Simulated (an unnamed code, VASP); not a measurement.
# SiC: VASP beside the unnamed code

INCAR

```
SYSTEM = SiC
PREC = Accurate ; ENCUT = 520
EDIFF = 1E-6 ; ISMEAR = 0
SIGMA = 0.02 ; LREAL = .False.
LASPH = .True. ; NELM = 120
ALGO = Normal ; ISIF = 2
LWAVE = .False. ; LCHARG = .False.
LDIPOL = .True. ; IDIPOL = 3
DIPOL = 0.5 0.5 0.500 ; GGA = PE
IVDW = 12 ; NBANDS = 11
GGA_COMPAT = .False. ; NELMDL = -8
```

File KPOINTS:

```
Automatic mesh
0
Gamma
  9 9 1
  0 0 0
```

POSCAR

```
SiC
1.0
    3.0160000000      0.0000000000      0.0000000000
   -1.5080000000      2.6119326178      0.0000000000
    0.0000000000      0.0000000000     28.0000000000
C Si
1 1
Direct
    0.3333333333      0.6666666667      0.5051071429
    0.6666666667      0.3333333333      0.4948928571
```

Input for the unnamed code:

```yaml
crystal:
  lattice:
    - [3.016, 0.0, 0.0]
    - [-1.508, 2.6119326178, 0.0]
    - [0.0, 0.0, 28.0]
  atoms:
    - { symbol: C, position: [0.3333333333, 0.6666666667, 0.5051071429] }
    - { symbol: Si, position: [0.6666666667, 0.3333333333, 0.4948928571] }
  periodic: [true, true, false]
basis:
  ecutwfc: 420
kpoints:
  mp_grid: { grid: [9, 9, 1] }
hamiltonian:
  xc: pbe
  dispersion: d3bj
scf:
  occupations: { method: gaussian, width: 0.02 }
output:
  forces: true
  stress: true
  eigenvalues: true
  write_density: true
  write_potential: true
  elf: true
  volumetric_format: npy
```

Alike in both runs: task single point; functional PBE; dispersion D3(BJ); k mesh 9 × 9 × 1; occupations gaussian, width 0.02 eV; no spin polarisation.

|  | VASP | unnamed code |
| --- | --- | --- |
| version | VASP 6.6.1 | unnamed code |
| potentials or method | VASP PAW PBE potentials, release 64 (C, Si), cutoff 520 eV | scalar-relativistic, plane waves, PAW |
| valence electrons in the cell | 8 | 8 |

```csv
,VASP,unnamed code,unnamed code less VASP
gap on the k mesh at the Fermi level (eV),2.23,2.24,+0.010
least direct gap on the mesh (eV),2.29,2.31,+0.012
rms of the force components (eV/Å),0.836,0.828,-0.0075
```

Atom by atom the forces differ by 0.008 eV/Å (rms over components).

Time and hardware:

- unnamed code: 1.4 s of wall time on 4 threads of an Intel Xeon 6975P-C (Granite Rapids), started by `dft run input.yaml --threads 4 --pin off --max-ram 12288MiB --backend cpu --events-out ev --progress --plain --runs-dir out`.

Each run was timed once on a host shared with other jobs, which can slow it. A time includes anything else that the run computed. The unnamed code was a development build.
